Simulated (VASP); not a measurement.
A run of VASP 6.6.1:

File INCAR:

```
SYSTEM = Cu
ALGO     = Normal         ! electronic algorithm
EDIFF    = 1E-6           ! SCF threshold, eV
ENCUT    = 600            ! plane-wave cutoff, eV
GGA      = PS             ! functional
GGA_COMPAT= .False.      
ISIF     = 2              ! what is computed and relaxed
ISMEAR   = 0              ! smearing method
LASPH    = .True.         ! aspherical terms in the spheres
LCHARG   = .False.        ! write CHGCAR
LREAL    = .False.        ! projectors in reciprocal space
LWAVE    = .False.        ! write WAVECAR
NBANDS   = 12             ! bands
NELM     = 120            ! most SCF steps
PREC     = Accurate       ! precision mode
SIGMA    = 0.1            ! smearing width, eV
```

Contents of KPOINTS:

```
k-points
0
Gamma
  20 20 20
  0 0 0
```

POSCAR

```
Cu
1.0
    0.0000000000      1.7266907180      1.7266907180
    1.7266907180      0.0000000000      1.7266907180
    1.7266907180      1.7266907180      0.0000000000
Cu
1
Direct
    0.0000000000      0.0000000000      0.0000000000
```

Potentials or basis: VASP PAW PBE potentials, release 64 (Cu).

Run with:

```console
$ cat potpaw_PBE.64/Cu/POTCAR > POTCAR
$ mpirun -np 1 vasp_std > vasp.out
```

Hardware: 1 thread of Intel Xeon 8481C (shared host).

**Question.** How long does it take, and how much memory?

**Answer.** It took 16 s on 1 thread of Intel Xeon 8481C, on a shared host, peak memory 0.15 GiB. Counts: scf iterations 11, k points 256.
